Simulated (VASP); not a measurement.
# Li (Im-3m) in VASP: single point with PBEsol

Aim: the single point of Li with PBEsol.

Everything below comes from runs of VASP 6.6.1. Logs are shortened: lines on timing, memory, paths and dates and some standing lists are left out, and cuts for length are marked.

### Step 1. The cell of the first run

Symmetry: Im-3m, No. 229, cubic system. Conventional cell: a = 3.435 Å, b = 3.435 Å, c = 3.435 Å, α = 90.00°, β = 90.00°, γ = 90.00°. Li (site symmetry m-3m) has 14 Li at 2.98 to 3.44 Å within 3.9 Å.

### Step 2. Single point, PBEsol (20.27 Å³/atom)

File INCAR:

```
SYSTEM = Li
  PREC = Accurate
  ENCUT = 750
  EDIFF = 1E-6
  ISMEAR = 0
  SIGMA = 0.05
  LREAL = .FALSE.
  LASPH = .TRUE.
  NELM = 120
  ALGO = Normal
  ISIF = 2
  LWAVE = .FALSE.
  LCHARG = .FALSE.
  GGA = PS
  NBANDS = 8
  GGA_COMPAT = .FALSE.
```

File KPOINTS:

```
regular mesh
0
G
  16 16 16
  0 0 0
```

File POSCAR:

```
Li
1.0
   -1.7176898680      1.7176898680      1.7176898680
    1.7176898680     -1.7176898680      1.7176898680
    1.7176898680      1.7176898680     -1.7176898680
Li
1
Direct
    0.0000000000      0.0000000000      0.0000000000
```

Potentials or basis: VASP PAW PBE potentials, release 64 (Li_sv).

The run is started by

```sh
$ cat potpaw_PBE.64/Li_sv/POTCAR > POTCAR
$ mpirun -np 1 vasp_std > vasp.out
```

OUTCAR:

```text
SYSTEM = Li
   PREC = Accurate
   ENCUT = 750
   EDIFF = 1E-6
   ISMEAR = 0
   LREAL = .FALSE.
   LASPH = .TRUE.
   NELM = 120
   ISIF = 2
   GGA = PS

 ion  position               nearest neighbor table
   1  0.000  0.000  0.000-

  LATTYP: Found a body centered cubic cell.
 ALAT       =     3.4353797360

  Lattice vectors:

 A1 = (  -1.7176898680,   1.7176898680,   1.7176898680)
 A2 = (   1.7176898680,  -1.7176898680,   1.7176898680)
 A3 = (   1.7176898680,   1.7176898680,  -1.7176898680)

Analysis of symmetry for initial positions (statically):
=====================================================================
 Subroutine PRICEL returns:
 Original cell was already a primitive cell.

 Routine SETGRP: Setting up the symmetry group for a
 body centered cubic supercell.

 Subroutine GETGRP returns: Found 48 space group operations
 (whereof 48 operations were pure point group operations)
 out of a pool of 48 trial point group operations.

The static configuration has the point symmetry O_h .

Analysis of symmetry for dynamics (positions and initial velocities):
=====================================================================
 Subroutine PRICEL returns:
 Original cell was already a primitive cell.

 Routine SETGRP: Setting up the symmetry group for a
 body centered cubic supercell.

 Subroutine GETGRP returns: Found 48 space group operations
 (whereof 48 operations were pure point group operations)
 out of a pool of 48 trial point group operations.

The dynamic configuration has the point symmetry O_h .

 Subroutine INISYM returns: Found 48 space group operations
 (whereof 48 operations are pure point group operations),
 and found     1 'primitive' translations

----------------------------------------------------------------------------------------

                                     Primitive cell

  volume of cell :      20.2719

  direct lattice vectors                    reciprocal lattice vectors
    -1.717689868  1.717689868  1.717689868     0.000000000  0.291088636  0.291088636
     1.717689868 -1.717689868  1.717689868     0.291088636  0.000000000  0.291088636
     1.717689868  1.717689868 -1.717689868     0.291088636  0.291088636  0.000000000

  length of vectors
     2.975126123  2.975126123  2.975126123     0.411661496  0.411661496  0.411661496

  position of ions in fractional coordinates (direct lattice)
     0.000000000  0.000000000  0.000000000

  ion indices of the primitive-cell ions
   primitive index   ion index
                 1           1

----------------------------------------------------------------------------------------

 KPOINTS: regular mesh

Automatic generation of k-mesh.
 Grid dimensions read from file:
 generate k-points for:   16   16   16

 Generating k-lattice:

  Cartesian coordinates                     Fractional coordinates (reciprocal lattice)
     0.000000000  0.018193040  0.018193040     0.062500000  0.000000000  0.000000000
     0.018193040  0.000000000  0.018193040     0.000000000  0.062500000  0.000000000
     0.018193040  0.018193040  0.000000000     0.000000000  0.000000000  0.062500000

  Length of vectors
     0.025728844  0.025728844  0.025728844

  Shift w.r.t. Gamma in fractional coordinates (k-lattice)
     0.000000000  0.000000000  0.000000000

 Subroutine IBZKPT returns following result:
 ===========================================

 Found    145 irreducible k-points:

 Following reciprocal coordinates:
            Coordinates               Weight
  0.000000  0.000000  0.000000      1.000000
  0.062500  0.000000  0.000000     12.000000
  0.125000  0.000000  0.000000     12.000000
  0.187500  0.000000  0.000000     12.000000
  0.250000  0.000000  0.000000     12.000000
  0.312500  0.000000  0.000000     12.000000
[... 16 lines left out ...]
  0.187500  0.187500  0.000000     24.000000
  0.250000  0.187500  0.000000     48.000000
 [... further k-points ...]
   k-points           NKPTS =    145   k-points in BZ     NKDIM =    145   number of bands    NBANDS=      8
   number of dos      NEDOS =    301   number of ions     NIONS =      1
   total plane-waves  NPLWV =  21952
   dimension x,y,z NGX =    28 NGY =   28 NGZ =   28
   dimension x,y,z NGXF=    56 NGYF=   56 NGZF=   56
   ions per type =               1
   NGX,Y,Z   is equivalent  to a cutoff of  15.65, 15.65, 15.65 a.u.
   NGXF,Y,Z  is equivalent  to a cutoff of  31.29, 31.29, 31.29 a.u.
 SYSTEM =  Li
   PREC   = accura    normal or accurate (medium, high low for compatibility)
   ISTART =      0    job   : 0-new  1-cont  2-samecut
   ICHARG =      2    charge: 1-file 2-atom 10-const
   ISPIN  =      1    spin polarized calculation?
   LNONCOLLINEAR =      F non collinear calculations
   LSORBIT =      F    spin-orbit coupling
   LASPH  =      T    aspherical Exc in radial PAW
   ENCUT  =  750.0 eV  55.12 Ry    7.42 a.u.   6.64  6.64  6.64*2*pi/ulx,y,z
   NELM   =    120;   NELMIN=  2; NELMDL= -5     # of ELM steps
   EDIFF  = 0.1E-05   stopping-criterion for ELM
   LREAL  =      F    real-space projection
   EDIFFG = 0.1E-04   stopping-criterion for IOM
   NSW    =      0    number of steps for IOM
   IBRION =     -1    ionic relax: 0-MD 1-quasi-New 2-CG
   NFREE  =      0    steps in history (QN), initial steepest desc. (CG)
   ISIF   =      2    stress and relaxation
   ISYM   =      2    0-nonsym 1-usesym 2-fastsym
   POTIM  = 0.5000    time-step for ionic-motion
   TEBEG  =    0.0;   TEEND  =   0.0 temperature during run
   PSTRESS=    0.0 pullay stress
   NELECT =       3.0000    total number of electrons
   NUPDOWN=      -1.0000    fix difference up-down
   EMIN   =  10.00;   EMAX   =-10.00  energy-range for DOS
   EFERMI =   0.00;   METHOD = LEGACY
   ISMEAR =     0;   SIGMA  =   0.05  broadening in eV -4-tet -1-fermi 0-gaus
   EFERMI_NEDOS =   21; number of points for ismear=-14 and -15
   IALGO  =     38    algorithm
   IMIX   =      4    mixing-type and parameters
     AMIX     =   0.40;   BMIX     =  1.00
     AMIX_MAG =   1.60;   BMIX_MAG =  1.00
  volume/ion in A,a.u.               =      20.27       136.80
  Fermi-wavevector in a.u.,A,eV,Ry     =   0.865932  1.636374 10.202170  0.749838
  Thomas-Fermi vector in A             =   1.984247
   LORBIT       =      0    0 simple, 1 ext, 2 COOP (PROOUT), +10 PAW based schemes
   GGA     = PS    functional components
   LHFCALC =     F    Hartree Fock is set to
   AEXX    =    0.0000 exact exchange contribution
   IVDW    =     0    specifies the selected vdW correction
   LEPSILON=     F    determine dielectric tensor
   LRPA    =     F    only Hartree local field effects (RPA)
 non-spin polarized calculation
 Gauss-broadening in eV      SIGMA  =   0.05
  energy-cutoff  :      750.00
  volume of cell :       20.27
 maximum number of plane-waves:       962
   NGX = 13   NGY = 13   NGZ = 13

 number of electron       3.0000004 magnetization

 Free energy of the ion-electron system (eV)
  ---------------------------------------------------
  ext. energy  EPLUGINS =         0.00000000
  ---------------------------------------------------
  free energy    TOTEN  =        -1.96708244 eV

  energy without entropy =       -1.96615193  energy(sigma->0) =       -1.96661719

 E-fermi :   0.6175     XC(G=0):  -7.0176

 val. band max:        0.5946910679   @ k =   0.2500   0.2500   0.0000
 cond. band min:       0.6292540958   @ k =   0.3125   0.1875   0.0000
 fundamental gap:      0.0345630278
 Fermi energy:         0.6175394076

 k-point     1 :       0.0000    0.0000    0.0000
  band No.  band energies     occupation
      1     -45.2769      2.00000
      2      -2.9411      2.00000
      3      15.2565      0.00000
      4      15.2565      0.00000
      5      15.2565      0.00000
      6      19.9808      0.00000
      7      19.9808      0.00000
      8      19.9808      0.00000

 k-point     2 :       0.0625    0.0000    0.0000
  band No.  band energies     occupation
      1     -45.2761      2.00000
      2      -2.8669      2.00000
      3      14.7496      0.00000
      4      14.8761      0.00000
      5      15.1256      0.00000
      6      18.8299      0.00000
      7      19.0141      0.00000
      8      20.2292      0.00000

 k-point     3 :       0.1250    0.0000    0.0000
  band No.  band energies     occupation
      1     -45.2739      2.00000
      2      -2.6446      2.00000
      3      13.2749      0.00000
      4      14.0680      0.00000
      5      14.7546      0.00000
      6      17.7826      0.00000
      7      17.8149      0.00000
      8      19.8344      0.00000

 k-point     4 :       0.1875    0.0000    0.0000
  band No.  band energies     occupation
      1     -45.2705      2.00000
      2      -2.2742      2.00000
      3      11.3199      0.00000
      4      13.2071      0.00000
      5      14.2292      0.00000
      6      16.7091      0.00000
      7      17.4279      0.00000
      8      19.8870      0.00000

 k-point     5 :       0.2500    0.0000    0.0000
  band No.  band energies     occupation
      1     -45.2666      2.00000
      2      -1.7569      2.00000
      3       9.3237      0.00000
      4      12.4402      0.00000
      5      13.6709      0.00000
      6      15.8236      0.00000
      7      17.3423      0.00000
      8      20.2960      0.00000
[... 177 lines left out ...]
 k-point    22 :       0.4375    0.1250    0.0000
  band No.  band energies     occupation
      1     -45.2556      2.00000
      2       1.1641      0.00000
      3       3.9146      0.00000
      4       9.4729      0.00000
      5      11.4869      0.00000
      6      16.6601      0.00000
      7      18.4750      0.00000
      8      23.2083      0.00000

 k-point    23 :       0.1875    0.1875    0.0000
  band No.  band energies     occupation
      1     -45.2618      2.00000
      2      -0.9382      2.00000
      3       8.1278      0.00000
      4       9.5711      0.00000
      5      12.2216      0.00000
      6      17.5006      0.00000
      7      18.1522      0.00000
      8      21.2240      0.00000

 k-point    24 :       0.2500    0.1875    0.0000
  band No.  band energies     occupation
      1     -45.2587      2.00000
      2      -0.2056      2.00000
      3       6.6186      0.00000
      4       8.8312      0.00000
      5      11.8114      0.00000
      6      17.6621      0.00000
      7      18.4851      0.00000
      8      21.9371      0.00000

 [... further k-points ...]
[... 5 lines left out ...]
  --------------------------------------------------------------------------------------
  -------------------------------------------------------------------------------------
  Total       -0.0154530     -0.0154530     -0.0154530      0.0000000      0.0000000      0.0000000
  in kB       -1.2213228     -1.2213228     -1.2213228      0.0000000      0.0000000      0.0000000
  external PRESSURE =      -1.2213228 kB  Pullay stress =       0.0000000 kB

 VOLUME and BASIS-vectors are now :
 -----------------------------------------------------------------------------
  energy-cutoff  :      750.00
  volume of cell :       20.27
      direct lattice vectors                 reciprocal lattice vectors
    -1.717689868  1.717689868  1.717689868     0.000000000  0.291088636  0.291088636
     1.717689868 -1.717689868  1.717689868     0.291088636  0.000000000  0.291088636
     1.717689868  1.717689868 -1.717689868     0.291088636  0.291088636  0.000000000

 POSITION                                       TOTAL-FORCE (eV/Angst)
 -----------------------------------------------------------------------------------
      0.00000      0.00000      0.00000        -0.000000      0.000000      0.000000
 -----------------------------------------------------------------------------------
    total drift:                               -0.000000     -0.000000     -0.000000

  FREE ENERGIE OF THE ION-ELECTRON SYSTEM (eV)
  ---------------------------------------------------
  free  energy   TOTEN  =        -1.9670824391 eV

  energy  without entropy=       -1.9661519350  energy(sigma->0) =       -1.96661719
```

Wall time 14 s (1 thread of Intel Xeon (Emerald Rapids), shared host); peak memory 0.16 GiB.

What came out:

* Free energy: -1.9671 eV
* Pressure: -0.1 GPa
* Band gap on the k mesh: zero (an odd number of electrons rules out a gap without spin polarisation)

Levels at points of the mesh, in eV from the Fermi level:
```
           k point  band 1  band 2  band 3  band 4  band 5  band 6
(0.00, 0.00, 0.00)  -45.89   -3.56   14.64   14.64   14.64   19.36
(0.50, 0.00, 0.00)  -45.87    0.25    3.26   10.38   11.86   13.62
(0.50, 0.50, 0.50)  -45.86    5.53    5.53    5.53    7.77    7.77
```

Caveat: the PAW data sets were made with another functional, which shifts forces and pressure a little.

The gap in the log of VASP goes by the Fermi energy; the results here count the filled bands.